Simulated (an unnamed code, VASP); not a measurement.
## Two plane-wave programs on TiAl

File INCAR:

```
SYSTEM = TiAl
PREC     = Accurate       ! precision mode
ENCUT    = 500            ! plane-wave cutoff, eV
EDIFF    = 1E-6           ! SCF threshold, eV
ISMEAR   = 0              ! smearing method
SIGMA    = 0.1            ! smearing width, eV
LREAL    = .FALSE.        ! projectors in reciprocal space
LASPH    = .TRUE.         ! aspherical terms in the spheres
NELM     = 120            ! most SCF steps
ALGO     = Normal         ! electronic algorithm
ISIF     = 2              ! what is computed and relaxed
LWAVE    = .FALSE.        ! write WAVECAR
LCHARG   = .FALSE.        ! write CHGCAR
GGA      = PE             ! functional
NBANDS   = 14             ! bands
GGA_COMPAT= .FALSE.
```

KPOINTS

```
Automatic mesh
0
G
  6 6 6
  0 0 0
```

File POSCAR:

```
TiAl
1.0
    3.1617007218      0.0000000000      0.0000000000
    0.0000000000      3.1617007218      0.0000000000
    0.0000000000      0.0000000000      3.1617007218
Al Ti
1 1
Direct
    0.0000000000      0.0000000000      0.0000000000
    0.5000000000      0.5000000000      0.5000000000
```

Input for the unnamed code:

```yaml
crystal:
  lattice:
    - [3.1617007218, 0.0, 0.0]
    - [0.0, 3.1617007218, 0.0]
    - [0.0, 0.0, 3.1617007218]
  atoms:
    - { symbol: Al, position: [0.0, 0.0, 0.0] }
    - { symbol: Ti, position: [0.5, 0.5, 0.5] }
basis:
  ecutwfc: 420
kpoints:
  mp_grid: { grid: [6, 6, 6] }
hamiltonian:
  xc: pbe
scf:
  occupations: { method: gaussian, width: 0.1 }
output:
  forces: true
  stress: true
  eigenvalues: true
```

Alike in both runs: task single point; functional PBE; k mesh 6 × 6 × 6; occupations gaussian, width 0.1 eV; no spin polarisation.

|  | VASP | unnamed code |
| --- | --- | --- |
| version | VASP 6.6.1 | unnamed code |
| potentials or method | VASP PAW PBE potentials, release 64 (Al, Ti_sv), cutoff 500 eV | scalar-relativistic, plane waves, PAW |
| valence electrons in the cell | 15 | 15 |

```csv
,VASP,unnamed code,unnamed code less VASP
gap on the k mesh at the Fermi level (eV),none,none,-
pressure (GPa),2.5,2.5,+0.06
```

A gap of «none» marks a metal or a gap that the smearing closes.
